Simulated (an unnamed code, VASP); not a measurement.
ZrN: VASP beside the unnamed code

```xyz
2
Lattice="0.0000 2.2943 2.2943 2.2943 0.0000 2.2943 2.2943 2.2943 0.0000" Properties=species:S:1:pos:R:3 pbc="T T T"
Zr    2.2943    2.2943    2.2943
N     0.0000    0.0000    0.0000
```

Alike in both runs: task relaxation of cell and atoms; functional PBE; dispersion D3(BJ); k mesh 16 × 16 × 16; occupations gaussian, width 0.1 eV; no spin polarisation.

|  | VASP | unnamed code |
| --- | --- | --- |
| version | VASP 6.6.1 | unnamed code |
| potentials or method | VASP PAW PBE potentials, release 64 (Zr_sv, N) | scalar-relativistic, plane waves, PAW |
| plane-wave cutoff (eV) | 600 | 420 |
| valence electrons in the cell | 17 | 17 |

```tsv
	VASP	unnamed code	unnamed code less VASP
gap on the k mesh at the Fermi level, each at its own relaxed structure (eV)	none	none	-
relaxed volume (Å³/atom)	11.85	11.85	-0.004
relaxed length of the cell vector where the two differ most in proportion (Å)	3.224	3.224	-0.0003
```

A gap of «none» marks a metal or a gap that the smearing closes.

Cost of the runs:

|  | VASP | unnamed code |
| --- | --- | --- |
| wall time | not given | 14 s |
| run on | 1 core | 2 threads |
| processor | Intel Xeon 8259CL | Intel Xeon Platinum 8259CL (Skylake/Cascade Lake) |
| launch command | `mpirun -np 1 vasp_std > vasp.out` | `dft run input.yaml --threads 2 --pin off --max-ram 5120MiB --backend cpu --events-out ev --progress --plain --runs-dir out` |

Each run was timed once on a shared host, so it is rough. The unnamed code's time covers its whole relaxation, of 7 steps. The unnamed code was a development build. These times show the scale of the cost.
